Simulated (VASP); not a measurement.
Input of a VASP 6.6.1 run:

File INCAR:

```
SYSTEM = BiRh
PREC     = Accurate       ! precision mode
ENCUT    = 500            ! plane-wave cutoff, eV
EDIFF    = 1E-6           ! SCF threshold, eV
ISMEAR   = 0              ! smearing method
SIGMA    = 0.05           ! smearing width, eV
LREAL    = .FALSE.        ! projectors in reciprocal space
LASPH    = .TRUE.         ! aspherical terms in the spheres
NELM     = 120            ! most SCF steps
ALGO     = Normal         ! electronic algorithm
ISIF     = 2              ! what is computed and relaxed
LWAVE    = .FALSE.        ! write WAVECAR
LCHARG   = .FALSE.        ! write CHGCAR
GGA      = CA             ! functional
NBANDS   = 22             ! bands
GGA_COMPAT= .FALSE.
```

KPOINTS

```
Automatic mesh
0
G
  10 10 10
  0 0 0
```

Contents of POSCAR:

```
BiRh
1.0
    0.0000000000      3.0523632775      3.0523632775
    3.0523632775      0.0000000000      3.0523632775
    3.0523632775      3.0523632775      0.0000000000
Rh Bi
1 1
Direct
    0.0000000000      0.0000000000      0.0000000000
    0.2500000000      0.2500000000      0.2500000000
```

Potentials or basis: VASP PAW LDA potentials, release 64 (Rh_pv, Bi_d).

Run with:

```bash
$ cat potpaw_LDA.64/Rh_pv/POTCAR potpaw_LDA.64/Bi_d/POTCAR > POTCAR
$ mpirun -np 1 vasp_std > vasp.out
```

Question: Estimate the band gap on the k mesh.

Answer: Zero (bands 15 and 16 overlap by 3.71 eV).

Question: Estimate the pressure.

Answer: -5.4 GPa.

Caveat: the cell stands under tension; spin-orbit coupling is left out, which moves the levels of the heavy elements.

Timing: the LDA single point behind this (2 atoms in its input) took 62 s of wall time on one MPI rank of Intel Xeon 8259CL. The host was shared with other jobs.
